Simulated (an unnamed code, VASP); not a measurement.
**Two plane-wave programs on CdTe**

File INCAR:

```
SYSTEM = CdTe
ALGO = Normal ; EDIFF = 1E-7
ENCUT = 520 ; ISIF = 2
ISMEAR = -1 ; LASPH = .True.
LCHARG = .False. ; LREAL = .False.
LWAVE = .False. ; NBANDS = 26
NELM = 100 ; PREC = Accurate
SIGMA = 0.02
```

KPOINTS

```
k-points
0
Gamma
  6 6 4
  0 0 0
```

Contents of POSCAR:

```
CdTe
1.0
    4.8840758523      0.0000000000      0.0000000000
   -2.4420379261      4.2297337621      0.0000000000
    0.0000000000      0.0000000000      6.6222453900
Cd Te
2 2
Direct
    0.3333333333      0.6666666667      0.2500000000
    0.6666666667      0.3333333333      0.7500000000
    0.6666666667      0.3333333333      0.2500000000
    0.3333333333      0.6666666667      0.7500000000
```

Input for the unnamed code:

```yaml
crystal:
  lattice:
    - [4.8840758523, 0.0, 0.0]
    - [-2.4420379261, 4.2297337621, 0.0]
    - [0.0, 0.0, 6.62224539]
  atoms:
    - { symbol: Cd, position: [0.3333333333, 0.6666666667, 0.25] }
    - { symbol: Cd, position: [0.6666666667, 0.3333333333, 0.75] }
    - { symbol: Te, position: [0.6666666667, 0.3333333333, 0.25] }
    - { symbol: Te, position: [0.3333333333, 0.6666666667, 0.75] }
kpoints:
  mp_grid: { grid: [6, 6, 4] }
  band_path:
    path:
      - [0.0, 0.0, 0.0]
      - [0.5, 0.0, 0.0]
      - [0.3333333333, 0.3333333333, 0.0]
      - [0.0, 0.0, 0.5]
      - [0.5, 0.0, 0.5]
      - [0.3333333333, 0.3333333333, 0.5]
      - [0.1, 0.0, 0.0]
      - [0.0, 0.0, 0.1]
    npoints: 1
hamiltonian:
  xc: lda
scf:
  occupations: { method: fermi_dirac, width: 0.02 }
  n_extra_bands: 5
output:
  forces: true
  stress: true
  eigenvalues: true
```

Alike in both runs: task single point; functional LDA; k mesh 6 × 6 × 4; occupations fermi-dirac, width 0.02 eV; no spin polarisation.

```csv
,VASP,unnamed code
version,VASP 6.6.1,unnamed code
potentials or method,"VASP PAW LDA potentials, release 64 (Cd, Te)","plane waves, PAW"
plane-wave cutoff (eV),520,420
valence electrons in the cell,36,72
```

|  | VASP | unnamed code | unnamed code less VASP |
| --- | --- | --- | --- |
| pressure (GPa) | -2.6 | -2.8 | -0.22 |
| traceless stress, the component that is largest in VASP (GPa) | 0.01 | 0.10 | +0.088 |

LDA's correlation is that of Perdew and Zunger in VASP and of Perdew and Wang (1992) in the unnamed code. VASP's potentials hold 36 valence electrons a cell and the unnamed code's 72, so a difference there can come from the potentials and not from the codes.

Neither program's run includes spin-orbit coupling.
